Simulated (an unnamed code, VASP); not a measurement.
## One calculation of CoO, two programs

The input INCAR:

```
PREC = Accurate
ENCUT = 1340
EDIFF = 1E-6
ISMEAR = -1
SIGMA = 0.05
LREAL = False
LASPH = True
NELM = 200
ALGO = Normal
ISIF = 2
LWAVE = False
LCHARG = False
ISPIN = 2
MAGMOM = 2 0
LORBIT = 11
LMAXMIX = 4
GGA = PE
NBANDS = 22
GGA_COMPAT = False
```

KPOINTS

```
regular mesh
0
Gamma
  10 10 10
```

Contents of POSCAR:

```
CoO
1.0
    0.0000000000      2.3119671215      2.3119671215
    2.3119671215      0.0000000000      2.3119671215
    2.3119671215      2.3119671215      0.0000000000
Co O
1 1
Direct
    0.0000000000      0.0000000000      0.0000000000
    0.2500000000      0.2500000000      0.2500000000
```

Contents of input.yaml:

```yaml
crystal:
  lattice:
    - [0.0, 2.3119671215, 2.3119671215]
    - [2.3119671215, 0.0, 2.3119671215]
    - [2.3119671215, 2.3119671215, 0.0]
  atoms:
    - { symbol: Co, position: [0.0, 0.0, 0.0], spin: 2.0 }
    - { symbol: O, position: [0.25, 0.25, 0.25] }
hamiltonian:
  xc: pbe
  pseudopotentials: { kind: paw }
magnetization:
  spin_polarized: true
kpoints:
  mp_grid: { grid: [10, 10, 10] }
scf:
  occupations: { method: fermi_dirac, width: 0.05 }
output:
  forces: true
  stress: true
  eigenvalues: true
```

Alike in both runs: task single point; functional PBE; k mesh 10 × 10 × 10; occupations fermi-dirac, width 0.05 eV; collinear spin.

|  | VASP | unnamed code |
| --- | --- | --- |
| version | VASP 6.6.1 | unnamed code |
| potentials or method | VASP PAW PBE potentials, release 64 (Co_sv, O_h) | unnamed-code PAW |
| plane-wave cutoff (eV) | 1340 | 420 |
| valence electrons in the cell | 23 | 23 |

|  | VASP | unnamed code | unnamed code less VASP |
| --- | --- | --- | --- |
| gap on the k mesh at the Fermi level (eV) | none | none | - |
| pressure (GPa) | -8.9 | -8.8 | +0.15 |
| net moment per atom (μB) | 1.47 | 1.47 | +0.002 |
| size of the moment on the site where the two differ most (μB) | 0.24 | 0.33 | +0.090 |

Site moments also hang on the region over which each program counts them. A gap of «none» marks a metal or a gap that the smearing closes.

Run times:

|  | VASP | unnamed code |
| --- | --- | --- |
| wall time | not given | 3.3 s |
| run on | 1 core | 2 threads |
| processor | AMD EPYC 7R13 (Zen 3) | Arm Neoverse V1 |
| launch command | `mpirun -np 1 vasp_std > vasp.out` | `dft run input.yaml --threads 2 --pin off --max-ram 5632MiB --backend cpu --events-out ev --progress --plain --runs-dir out` |

Each run was timed once on a shared host, so it is rough. A time includes anything else that the run computed. The unnamed code was a development build.
